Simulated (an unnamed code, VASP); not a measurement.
One calculation of MgO, two programs

```
Mg O
1.0
     3.28727    0.00000    0.00000
    -1.64363    2.84686    0.00000
     0.00000    0.00000    5.04195
Mg O
2 2
Direct
  0.33333 0.66667 0.98801
  0.66667 0.33333 0.48801
  0.33333 0.66667 0.38199
  0.66667 0.33333 0.88199
```

Alike in both runs: functional r2SCAN; k mesh 12 × 12 × 6; occupations gaussian, width 0.02 eV; no spin polarisation.

The unnamed code relaxed the structure, and its values are those at the end. VASP's run is a single point on that final structure, the one shown.

```csv
,VASP,unnamed code
version,VASP 6.6.1,unnamed code
potentials or method,"VASP PAW PBE potentials, release 64 (Mg, O)","scalar-relativistic, plane waves, PAW"
plane-wave cutoff (eV),520,500
valence electrons in the cell,16,32
```

|  | VASP | unnamed code | unnamed code less VASP |
| --- | --- | --- | --- |
| gap on the k mesh at the Fermi level (eV) | 4.21 | 4.23 | +0.015 |
| least direct gap on the mesh (eV) | 4.21 | 4.23 | +0.015 |
| pressure (GPa) | -0.6 | -0.1 | +0.56 |
| rms of the force components (eV/Å) | 0.001 | 0.004 | +0.0034 |

VASP's potentials were made for PBE, not for r2SCAN. VASP's potentials hold 16 valence electrons a cell and the unnamed code's 32, so a difference there can come from the potentials and not from the codes.

Run times:

- unnamed code: 57 s of wall time on 1 thread of an Arm Neoverse V2, started by `dft run input.yaml --threads 1 --pin off --max-ram 2560MiB --backend cpu --events-out ev --progress --plain --runs-dir out`.

Each time is that of a single run on a host shared with other jobs, which can slow it. The unnamed code's time covers its whole relaxation, of 4 steps. The unnamed code was a development build.
